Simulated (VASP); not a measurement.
Wanted: the native input for a VASP 6.6.1 run.

- Task: single point
- Functional: PBE
- Potentials or basis: VASP PAW PBE potentials, release 64 (Sr_sv, Al, O)
- Cutoff: 600 eV
- k mesh: 5 × 5 × 4
- Occupations: gaussian, width 0.2 eV
- Spin: no spin polarisation
- Dipole correction: no
- Further INCAR settings: ALGO = Normal; EDIFF = 1e-06; NBANDS = 22

The structure of Sr2AlO lies in POSCAR:

```
Sr2AlO
1.0
    5.0813095897      0.0000000000      0.0000000000
    0.0000000000      5.0813095897      0.0000000000
    0.0000000000      0.0000000000      5.6694338271
Sr Al O
2 1 1
Direct
    0.5000000000      0.5000000000      0.5000000000
    0.0000000000      0.0000000000      0.5000000000
    0.5000000000      0.5000000000      0.0000000000
    0.0000000000      0.0000000000      0.0000000000
```

The cell was generated, and may not be a known phase.

These files were run (other wordings do the same):

INCAR

```
SYSTEM = Sr2AlO
PREC     = Accurate       ! precision mode
ENCUT    = 600            ! plane-wave cutoff, eV
EDIFF    = 1E-6           ! SCF threshold, eV
ISMEAR   = 0              ! smearing method
SIGMA    = 0.2            ! smearing width, eV
LREAL    = .False.        ! projectors in reciprocal space
LASPH    = .True.         ! aspherical terms in the spheres
NELM     = 120            ! most SCF steps
ALGO     = Normal         ! electronic algorithm
ISIF     = 2              ! what is computed and relaxed
LWAVE    = .False.        ! write WAVECAR
LCHARG   = .False.        ! write CHGCAR
GGA      = PE             ! functional
NBANDS   = 22             ! bands
GGA_COMPAT= .False.
```

KPOINTS

```
Automatic mesh
0
Gamma
  5 5 4
  0 0 0
```

Potentials or basis: VASP PAW PBE potentials, release 64 (Sr_sv, Al, O).

Run with:

```sh
$ cat potpaw_PBE.64/Sr_sv/POTCAR potpaw_PBE.64/Al/POTCAR potpaw_PBE.64/O/POTCAR > POTCAR
$ mpirun -np 1 vasp_std > vasp.out
```

It gave:

| Quantity | Value |
| --- | --- |
| Pressure | 0.2 GPa |
| Band gap on the k mesh | zero (an odd number of electrons rules out a gap without spin polarisation) |

Wall time 72 s on 1 thread of Intel Xeon 8481C, with other jobs on the host, peak memory 0.32 GiB.
